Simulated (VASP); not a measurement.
# Sn8HO16 (a cell with a defect) in VASP: single point with LDA

Aim: the single point of Sn8HO16 (a cell with a defect) with LDA.

Program: VASP 6.6.1. These are calculated values, not measurements. Logs are shortened: lines on timing, memory, paths and dates and some standing lists are left out, and cuts for length are marked.

**1. The cell of the first run**

The cell holds a defect, 25 atoms: a = 6.827 Å, b = 6.827 Å, c = 6.476 Å, α = 90.00°, β = 90.00°, γ = 90.00°.

**2. Single point, LDA**

INCAR

```
SYSTEM = Sn8HO16
ALGO = Normal
EDIFF = 1E-6
ENCUT = 520
GGA_COMPAT = .FALSE.
ISIF = 2
ISMEAR = -1
LASPH = .TRUE.
LCHARG = .TRUE.
LELF = .TRUE.
LREAL = .FALSE.
LVHAR = .TRUE.
LWAVE = .FALSE.
NBANDS = 122
NELECT = 208.0
NELM = 120
PREC = Accurate
SIGMA = 0.01
```

KPOINTS

```
Automatic mesh
0
Gamma
  1 1 1
  0.25 0.25 0.25
```

POSCAR

```
Sn8HO16
1.0
    4.8274600300      4.8274600300      0.0000000000
   -4.8274600300      4.8274600300      0.0000000000
    0.0000000000      0.0000000000      6.4759066800
Sn O H
8 16 1
Direct
    0.0041210100      0.4896566700      0.2446012100
    0.4990993800      0.0097434700      0.2480302700
   -0.0008337200     -0.0061014200     -0.0055962500
    0.5215149900      0.5232804600      0.0102920400
   -0.0071924300      0.4973317400      0.7354421000
    0.4995472800     -0.0032968700      0.7475702900
    0.0001969300     -0.0053842900      0.4949397400
    0.4960107200      0.5006196500      0.4999519200
    0.0047314400      0.7961754400      0.2429225600
    0.5013651100      0.3153398700      0.2460603100
   -0.0006485000      0.1868156200      0.2439757700
    0.4975512200      0.7020857600      0.2568038200
    0.3062820600     -0.0051641200     -0.0027371100
    0.8173531900      0.4987155500     -0.0048710300
    0.2084311700      0.4633460500     -0.0276441500
    0.6921482900     -0.0025735200     -0.0033364400
    0.0026759900      0.8002526500      0.7446631400
    0.4619440600      0.3095062700      0.7678447100
   -0.0020820500      0.1896009700      0.7447698800
    0.5075361100      0.6918012300      0.7480045900
    0.3069135900      0.0035402700      0.4982675700
    0.8009547500      0.4907009400      0.4922989600
    0.1922748600      0.4949071300      0.4921566800
    0.6926432300      0.0079527800      0.4989754700
    0.2991630300      0.3444979800     -0.1349207600
```

Potentials or basis: VASP PAW LDA potentials, release 64 (Sn_d, O, H).

Launch:

```
$ cat potpaw_LDA.64/Sn_d/POTCAR potpaw_LDA.64/O/POTCAR potpaw_LDA.64/H/POTCAR > POTCAR
$ mpirun -np 1 vasp_std > vasp.out
```

OUTCAR:

```text
SYSTEM = Sn8HO16
   EDIFF = 1E-6
   ENCUT = 520
   ISIF = 2
   ISMEAR = -1
   LASPH = .TRUE.
   LREAL = .FALSE.
   NELECT = 208.0
   NELM = 120
   PREC = Accurate

 ion  position               nearest neighbor table
   1  0.004  0.490  0.245-  23 2.05  14 2.06  11 2.07   9 2.09  22 2.12  15 2.26   5 3.18   5 3.30
                             4 3.63   8 3.74   7 3.75   3 3.75
   2  0.499  0.010  0.248-  21 2.09  10 2.09  13 2.09  24 2.09  16 2.10  12 2.10   6 3.24   6 3.24
                             4 3.66   8 3.73
   3  0.999  0.994  0.994-  11 2.08  17 2.09  16 2.10  13 2.10  19 2.10   9 2.10   7 3.23   7 3.24
                             1 3.75
   4  0.522  0.523  0.010-  12 2.02  14 2.03  20 2.05  10 2.09  25 2.16  18 2.18  15 2.19   8 3.18
                             8 3.31   1 3.63   6 3.66   2 3.66   5 3.68
   5  0.993  0.497  0.735-  22 2.05  14 2.06  17 2.07  23 2.08  19 2.10  15 2.14   1 3.18   1 3.30
                             4 3.68   8 3.72   7 3.74
   6  0.500  0.997  0.748-  16 2.08  24 2.08  20 2.08  21 2.08  13 2.09  18 2.15   2 3.24   2 3.24
                             4 3.66   8 3.75
   7  0.000  0.995  0.495-  11 2.09  17 2.09  21 2.09  19 2.10  24 2.10   9 2.12   3 3.23   3 3.24
                             5 3.74   1 3.75
   8  0.496  0.501  0.500-  20 2.07  23 2.07  10 2.07  22 2.08  12 2.09  18 2.18   4 3.18   4 3.31
                             5 3.72   2 3.73   1 3.74   6 3.75
   9  0.005  0.796  0.243-   1 2.09   3 2.10   7 2.12
  10  0.501  0.315  0.246-   8 2.07   2 2.09   4 2.09
  11  0.999  0.187  0.244-   1 2.07   3 2.08   7 2.09
  12  0.498  0.702  0.257-   4 2.02   8 2.09   2 2.10
  13  0.306  0.995  0.997-   6 2.09   2 2.09   3 2.10
  14  0.817  0.499  0.995-   4 2.03   1 2.06   5 2.06
  15  0.208  0.463  0.972-  25 1.23   5 2.14   4 2.19   1 2.26
  16  0.692  0.997  0.997-   6 2.08   2 2.10   3 2.10
  17  0.003  0.800  0.745-   5 2.07   3 2.09   7 2.09
  18  0.462  0.310  0.768-  25 1.30   6 2.15   4 2.18   8 2.18
  19  0.998  0.190  0.745-   7 2.10   3 2.10   5 2.10
  20  0.508  0.692  0.748-   4 2.05   8 2.07   6 2.08
  21  0.307  0.004  0.498-   6 2.08   2 2.09   7 2.09
  22  0.801  0.491  0.492-   5 2.05   8 2.08   1 2.12
  23  0.192  0.495  0.492-   1 2.05   8 2.07   5 2.08
  24  0.693  0.008  0.499-   6 2.08   2 2.09   7 2.10
  25  0.299  0.344  0.865-  15 1.23  18 1.30   4 2.16

  LATTYP: Found a simple tetragonal cell.
 ALAT       =     6.8270594462
 C/A-ratio  =     0.9485645659

  Lattice vectors:

 A1 = (   4.8274600300,   4.8274600300,   0.0000000000)
 A2 = (  -4.8274600300,   4.8274600300,   0.0000000000)
 A3 = (   0.0000000000,   0.0000000000,   6.4759066800)

Analysis of symmetry for initial positions (statically):
=====================================================================
 Subroutine PRICEL returns:
 Original cell was already a primitive cell.

 Routine SETGRP: Setting up the symmetry group for a
 simple tetragonal supercell.

 Subroutine GETGRP returns: Found  1 space group operations
 (whereof  1 operations were pure point group operations)
 out of a pool of 16 trial point group operations.

The static configuration has the point symmetry C_1 .

Analysis of symmetry for dynamics (positions and initial velocities):
=====================================================================
 Subroutine PRICEL returns:
 Original cell was already a primitive cell.

 Routine SETGRP: Setting up the symmetry group for a
 simple tetragonal supercell.

 Subroutine GETGRP returns: Found  1 space group operations
 (whereof  1 operations were pure point group operations)
 out of a pool of 16 trial point group operations.

The dynamic configuration has the point symmetry C_1 .

 Subroutine INISYM returns: Found  1 space group operations
 (whereof  1 operations are pure point group operations),
 and found     1 'primitive' translations

----------------------------------------------------------------------------------------

                                     Primitive cell

  volume of cell :     301.8339

  direct lattice vectors                    reciprocal lattice vectors
     4.827460030  4.827460030  0.000000000     0.103574136  0.103574136  0.000000000
    -4.827460030  4.827460030  0.000000000    -0.103574136  0.103574136  0.000000000
     0.000000000  0.000000000  6.475906680     0.000000000  0.000000000  0.154418532

  length of vectors
     6.827059446  6.827059446  6.475906680     0.146475947  0.146475947  0.154418532

  position of ions in fractional coordinates (direct lattice)
     0.004121010  0.489656670  0.244601210
     0.499099380  0.009743470  0.248030270
     0.999166280  0.993898580  0.994403750
     0.521514990  0.523280460  0.010292040
     0.992807570  0.497331740  0.735442100
     0.499547280  0.996703130  0.747570290
[... 17 lines left out ...]
     0.692643230  0.007952780  0.498975470
     0.299163030  0.344497980  0.865079240

  ion indices of the primitive-cell ions
   primitive index   ion index
                 1           1
                 2           2
                 3           3
                 4           4
                 5           5
                 6           6
[... 17 lines left out ...]
                24          24
                25          25

----------------------------------------------------------------------------------------

 KPOINTS: Automatic mesh

Automatic generation of k-mesh.
 Grid dimensions read from file:
 generate k-points for:    1    1    1

 Generating k-lattice:

  Cartesian coordinates                     Fractional coordinates (reciprocal lattice)
     0.103574136  0.103574136  0.000000000     1.000000000  0.000000000  0.000000000
    -0.103574136  0.103574136  0.000000000     0.000000000  1.000000000  0.000000000
     0.000000000  0.000000000  0.154418532     0.000000000  0.000000000  1.000000000

  Length of vectors
     0.146475947  0.146475947  0.154418532

  Shift w.r.t. Gamma in fractional coordinates (k-lattice)
     0.250000000  0.250000000  0.250000000

 Subroutine IBZKPT returns following result:
 ===========================================

 Found      4 irreducible k-points:

 Following reciprocal coordinates:
            Coordinates               Weight
  0.250000  0.250000  0.250000      2.000000
 -0.250000  0.250000  0.250000      2.000000
 -0.250000 -0.250000  0.250000      2.000000
  0.250000 -0.250000  0.250000      2.000000
   k-points           NKPTS =      4   k-points in BZ     NKDIM =      4   number of bands    NBANDS=    122
   number of dos      NEDOS =    301   number of ions     NIONS =     25
   total plane-waves  NPLWV = 139968
   dimension x,y,z NGX =    54 NGY =   54 NGZ =   48
   dimension x,y,z NGXF=   108 NGYF=  108 NGZF=   96
   ions per type =               8  16   1
   NGX,Y,Z   is equivalent  to a cutoff of  13.15, 13.15, 12.32 a.u.
   NGXF,Y,Z  is equivalent  to a cutoff of  26.30, 26.30, 24.64 a.u.
 SYSTEM =  Sn8HO16
   PREC   = accura    normal or accurate (medium, high low for compatibility)
   ISTART =      0    job   : 0-new  1-cont  2-samecut
   ICHARG =      2    charge: 1-file 2-atom 10-const
   ISPIN  =      1    spin polarized calculation?
   LNONCOLLINEAR =      F non collinear calculations
   LSORBIT =      F    spin-orbit coupling
   LASPH  =      T    aspherical Exc in radial PAW
   ENCUT  =  520.0 eV  38.22 Ry    6.18 a.u.  12.69 12.69 12.04*2*pi/ulx,y,z
   NELM   =    120;   NELMIN=  2; NELMDL= -5     # of ELM steps
   EDIFF  = 0.1E-05   stopping-criterion for ELM
   LREAL  =      F    real-space projection
   EDIFFG = 0.1E-04   stopping-criterion for IOM
   NSW    =      0    number of steps for IOM
   IBRION =     -1    ionic relax: 0-MD 1-quasi-New 2-CG
   NFREE  =      0    steps in history (QN), initial steepest desc. (CG)
   ISIF   =      2    stress and relaxation
   ISYM   =      2    0-nonsym 1-usesym 2-fastsym
   POTIM  = 0.5000    time-step for ionic-motion
   TEBEG  =    0.0;   TEEND  =   0.0 temperature during run
   PSTRESS=    0.0 pullay stress
   NELECT =     208.0000    total number of electrons
   NUPDOWN=      -1.0000    fix difference up-down
   EMIN   =  10.00;   EMAX   =-10.00  energy-range for DOS
   EFERMI =   0.00;   METHOD = LEGACY
   ISMEAR =    -1;   SIGMA  =   0.01  broadening in eV -4-tet -1-fermi 0-gaus
   EFERMI_NEDOS =   21; number of points for ismear=-14 and -15
   IALGO  =     38    algorithm
   IMIX   =      4    mixing-type and parameters
     AMIX     =   0.40;   BMIX     =  1.00
     AMIX_MAG =   1.60;   BMIX_MAG =  1.00
  volume/ion in A,a.u.               =      12.07        81.48
  Fermi-wavevector in a.u.,A,eV,Ry     =   1.446017  2.732575 28.449294  2.090964
  Thomas-Fermi vector in A             =   2.564133
   LORBIT       =      0    0 simple, 1 ext, 2 COOP (PROOUT), +10 PAW based schemes
   GGA     = CA    functional components
   LHFCALC =     F    Hartree Fock is set to
   AEXX    =    0.0000 exact exchange contribution
   IVDW    =     0    specifies the selected vdW correction
   LEPSILON=     F    determine dielectric tensor
   LRPA    =     F    only Hartree local field effects (RPA)
 non-spin polarized calculation
  energy-cutoff  :      520.00
  volume of cell :      301.83
 maximum number of plane-waves:      8114
 NGX is ok and might be reduce to    50

 number of electron     208.0000018 magnetization

 Free energy of the ion-electron system (eV)
  ---------------------------------------------------
  ext. energy  EPLUGINS =         0.00000000
  ---------------------------------------------------
  free energy    TOTEN  =      -178.89925766 eV

  energy without entropy =     -178.89925766  energy(sigma->0) =     -178.89925766

 E-fermi :   5.2828     XC(G=0): -11.5222

 val. band max:        4.9951680941   @ k =  -0.2500  -0.2500   0.2500
 cond. band min:       7.6901143376   @ k =  -0.2500  -0.2500   0.2500
 fundamental gap:      2.6949462435
 Fermi energy:         5.2827888159

 k-point     1 :       0.2500    0.2500    0.2500
  band No.  band energies     occupation
      1     -15.6409      2.00000
      2     -15.5625      2.00000
      3     -15.4712      2.00000
      4     -15.3398      2.00000
      5     -15.2777      2.00000
      6     -15.2389      2.00000
[... 108 lines left out ...]
    115      12.4885      0.00000
    116      12.5387      0.00000
[... 355 lines left out ...]
    115      12.4837      0.00000
    116      12.5425      0.00000
 [bands above 116 left out]

------------------------ aborting loop because EDIFF is reached ----------------------------------------

  FORCE on cell =-STRESS in cart. coord.  units (eV):
  Direction    XX          YY          ZZ          XY          YZ          ZX
  --------------------------------------------------------------------------------------
  -------------------------------------------------------------------------------------
  Total      -29.2407947    -26.7157246    -30.4464988      0.5447814      1.7611757      2.1943834
  in kB     -155.2143258   -141.8108923   -161.6143761      2.8917774      9.3485728     11.6481014
  external PRESSURE =    -152.8798647 kB  Pullay stress =       0.0000000 kB

 VOLUME and BASIS-vectors are now :
 -----------------------------------------------------------------------------
  energy-cutoff  :      520.00
  volume of cell :      301.83
      direct lattice vectors                 reciprocal lattice vectors
     4.827460030  4.827460030  0.000000000     0.103574136  0.103574136  0.000000000
    -4.827460030  4.827460030  0.000000000    -0.103574136  0.103574136  0.000000000
     0.000000000  0.000000000  6.475906680     0.000000000  0.000000000  0.154418532

 POSITION                                       TOTAL-FORCE (eV/Angst)
 -----------------------------------------------------------------------------------
     -2.34390      2.38369      1.58401        -0.016258     -0.060261      0.025434
      2.36235      2.45642      1.60622         0.022075     -0.020889      0.010350
      0.02543      9.62144      6.43967        -0.017004     -0.005192      0.008061
     -0.00852      5.04371      0.06665         0.024904      0.039416      0.026899
      2.39189      7.19359      4.76265        -0.014939     -0.004394     -0.019625
     -2.40000      7.22309      4.84120         0.012769     -0.020660      0.005646
[... 17 lines left out ...]
      3.30532      3.38210      3.23132        -0.066783     -0.063662      0.006023
     -0.21885      3.10725      5.60217         0.049976     -0.089977     -0.034216
 -----------------------------------------------------------------------------------
    total drift:                                0.000123      0.000683     -0.000131

  FREE ENERGIE OF THE ION-ELECTRON SYSTEM (eV)
  ---------------------------------------------------
  free  energy   TOTEN  =      -178.8992576565 eV

  energy  without entropy=     -178.8992576565  energy(sigma->0) =     -178.89925766
```

Wall time 4.6 min (1 thread of Intel Xeon 8481C, shared host); peak memory 0.34 GiB.

What came out:

```
Free energy   : -178.8993 eV
Largest force : 0.118 eV/Å
```

Forces on the atoms (eV/Å):
```
Sn  -0.016 -0.060  0.025
Sn   0.022 -0.021  0.010
Sn  -0.017 -0.005  0.008
Sn   0.025  0.039  0.027
Sn  -0.015 -0.004 -0.020
Sn   0.013 -0.021  0.006
Sn  -0.007  0.020  0.004
Sn  -0.027  0.013 -0.030
O   -0.069  0.037 -0.005
O   -0.085  0.080  0.017
O    0.082 -0.035 -0.003
O    0.088 -0.045 -0.043
O    0.030  0.084 -0.017
O    0.064  0.060 -0.019
O   -0.101 -0.020 -0.004
O   -0.064 -0.059  0.010
O   -0.086  0.032 -0.026
O   -0.037  0.024 -0.029
O    0.086 -0.005  0.016
O    0.079 -0.052  0.039
O    0.073  0.065 -0.005
O    0.046  0.070  0.038
O   -0.067 -0.042  0.027
O   -0.067 -0.064  0.006
H    0.050 -0.090 -0.034
```

Caveat: the cell carries a net charge on a neutralising background, which shifts energy and pressure; the cell is charged against a uniform background, so pressure and absolute levels hang on convention; spin-orbit coupling is left out, which moves the levels of the heavy elements.
